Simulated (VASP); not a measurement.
Here is a VASP 6.6.1 calculation.

The input INCAR:

```
PREC     = Accurate       # precision mode
ENCUT    = 520            # plane-wave cutoff, eV
EDIFF    = 1E-7           # SCF threshold, eV
ISMEAR   = 0              # smearing method
SIGMA    = 0.01           # smearing width, eV
LREAL    = Auto         
LASPH    = T              # aspherical terms in the spheres
NELM     = 150            # most SCF steps
ALGO     = Normal         # electronic algorithm
ISIF     = 2              # what is computed and relaxed
LWAVE    = F              # write WAVECAR
LCHARG   = F              # write CHGCAR
ISPIN    = 2              # spin polarisation
MAGMOM   = 0.143 0 0 0 0 0 0 0 0 0 0 0 0 0 0 0 0.143 0.143 0 0 0 0 0 0 0 0.143 0 0.143 0.143 0 0.143 0 # initial moments
LORBIT   = 11             # projections on sites
GGA      = PE             # functional
NBANDS   = 96             # bands
NELECT   = 139.0
```

KPOINTS

```
Automatic mesh
0
Gamma
  2 2 2
  0.5 0.5 0.5
```

Contents of POSCAR:

```
Mg15PbS16
1.0
    5.2297549267      5.2297549267     -5.2297549267
   -5.2297549267     -5.2297549267     -5.2297549267
   -5.2297549267      5.2297549267      5.2297549267
Pb Mg S
1 15 16
Direct
    0.2500000000      0.0000000000      0.7500000000
    0.5032349508      0.7467650492      0.7500000000
    0.7500000000      0.5000000000      0.7500000000
    0.7500000000      0.0000000000      0.2500000000
   -0.0032349508      1.0000000000      0.0032349508
    0.2500000000      0.7467650492      0.0032349508
    0.5032349508      0.5064699015      0.0032349508
    0.7564699015      0.2532349508      0.0032349508
   -0.0032349508      0.2532349508      0.7500000000
    0.5032349508      0.0000000000      0.4967650492
    0.7435300985      0.7467650492      0.4967650492
   -0.0032349508      0.7467650492      0.2435300985
    0.2500000000      0.5000000000      0.2500000000
    0.5032349508      0.2532349508      0.2564699015
   -0.0032349508      0.4935300985      0.4967650492
    0.2500000000      0.2532349508      0.4967650492
    0.2500000000      0.2595029051      0.0095029051
    0.5095029051      0.0000000000      0.0095029051
    0.7500000000      0.7500000000      0.0000000000
    0.7500000000      0.2500000000      0.5000000000
    0.0000000000      0.2500000000      0.2500000000
    0.2500000000      0.0000000000      0.2500000000
    0.5000000000      0.7500000000      0.2500000000
    0.7500000000      0.5000000000      0.2500000000
    0.0000000000      0.5000000000      0.0000000000
    0.5095029051      0.2595029051      0.7500000000
    0.7500000000      0.0000000000      0.7500000000
   -0.0095029051      0.0000000000      0.4904970949
    0.2500000000      0.7404970949      0.4904970949
    0.5000000000      0.5000000000      0.5000000000
   -0.0095029051      0.7404970949      0.7500000000
    0.2500000000      0.5000000000      0.7500000000
```

Potentials or basis: VASP PAW PBE potentials, release 64 (Pb_d, Mg, S).

Command:

```bash
$ cat potpaw_PBE.64/Pb_d/POTCAR potpaw_PBE.64/Mg/POTCAR potpaw_PBE.64/S/POTCAR > POTCAR
$ mpirun -np 1 vasp_std > vasp.out
```

(1) Estimate the net moment.

(2) Predict the site moments.

Results:

(1) 0.50 μB per cell.

(2) Pb +0.09; Mg +0.00, +0.01 (each value once); S +0.03, +0.01, +0.00 (each value once) μB.

Caveat: the k points lie up to 0.42 Å⁻¹ apart; the cell carries a net charge on a neutralising background, which shifts energy and pressure.

Run time: the PBE single point behind this (32 atoms in its input) took 19 min of wall time on one MPI rank of Intel Xeon 8481C. The host was shared with other jobs.
